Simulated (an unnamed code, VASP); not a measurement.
**AgCl in VASP and in the unnamed code**

```
Ag Cl
1.0
     0.00000    2.67731    2.67731
     2.67731    0.00000    2.67731
     2.67731    2.67731    0.00000
Ag Cl
1 1
Direct
  0.50000 0.50000 0.50000
  0.00000 0.00000 0.00000
```

Alike in both runs: functional LDA; k mesh 8 × 8 × 8; occupations gaussian, width 0.02 eV; no spin polarisation.

The unnamed code relaxed the structure, and its values are those at the end. VASP's run is a single point on that final structure, the one shown.

|  | VASP | unnamed code |
| --- | --- | --- |
| version | VASP 6.6.1 | unnamed code |
| potentials or method | VASP PAW LDA potentials, release 64 (Ag, Cl) | scalar-relativistic, plane waves, PAW |
| plane-wave cutoff (eV) | 500 | 420 |
| valence electrons in the cell | 18 | 26 |

The unnamed code gave:

- gap on the k mesh at the Fermi level (eV): 0.63
- least direct gap on the mesh (eV): 3.34
- pressure (GPa): 0.0

Task: What did VASP give for the same quantities?

Result: gap on the k mesh at the Fermi level (eV): 0.65; least direct gap on the mesh (eV): 3.36; pressure (GPa): 0.0.

LDA's correlation is that of Perdew and Zunger in VASP and of Perdew and Wang (1992) in the unnamed code. VASP's potentials hold 18 valence electrons a cell and the unnamed code's 26, so a difference there can come from the potentials and not from the codes.

How long it took:

- unnamed code: 13 s of wall time on 1 thread of an Arm Neoverse N1, started by `dft run input.yaml --threads 1 --pin off --max-ram 2048MiB --backend cpu --events-out ev --progress --plain --runs-dir out`.

Each time is that of a single run on a shared host, so it is rough. The unnamed code's time covers its whole relaxation, of 5 steps. The unnamed code was a development build. These times show the scale of the cost.
